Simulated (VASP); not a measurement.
Input of a VASP 6.6.1 run:

INCAR

```
PREC = Accurate ; ENCUT = 600
EDIFF = 1E-6 ; ISMEAR = 0
SIGMA = 0.02 ; LREAL = F
LASPH = T ; NELM = 120
ALGO = Normal ; ISIF = 2
LWAVE = F ; LCHARG = T
LELF = T ; LVHAR = T
NBANDS = 16 ; GGA_COMPAT = F
```

Contents of KPOINTS:

```
regular mesh
0
Gamma
  9 9 6
```

POSCAR

```
AlN
1.0
    3.1458182507      0.0000000000      0.0000000000
   -1.5729091254      2.7243585208      0.0000000000
    0.0000000000      0.0000000000      5.0509595462
Al N
2 2
Direct
    0.6666666667      0.3333333333      0.4993817017
    0.3333333333      0.6666666667      0.9993817017
    0.6666666667      0.3333333333      0.8806182983
    0.3333333333      0.6666666667      0.3806182983
```

Potentials or basis: VASP PAW LDA potentials, release 64 (Al, N).

Run with:

```sh
$ cat potpaw_LDA.64/Al/POTCAR potpaw_LDA.64/N/POTCAR > POTCAR
$ mpirun -np 1 vasp_std > vasp.out
```

Problem. What does it give for the pressure?

Solution. -10.6 GPa.

Problem. What does it give for the largest force?

Solution. 0.010 eV/Å.

Problem. Predict the band gap on the k mesh.

Solution. 3.93 eV.

Forces in eV/Å, atoms in the order of the input:
```
Al   0.000  0.000  0.010
Al   0.000  0.000  0.010
N    0.000  0.000 -0.010
N    0.000  0.000 -0.010
```

Caveat: the cell stands under tension. A k mesh can miss the band edges.

Cost: the LDA single point behind this (4 atoms in its input) took 31 s of wall time on one MPI rank of Intel Xeon 8481C. The host was shared with other jobs.
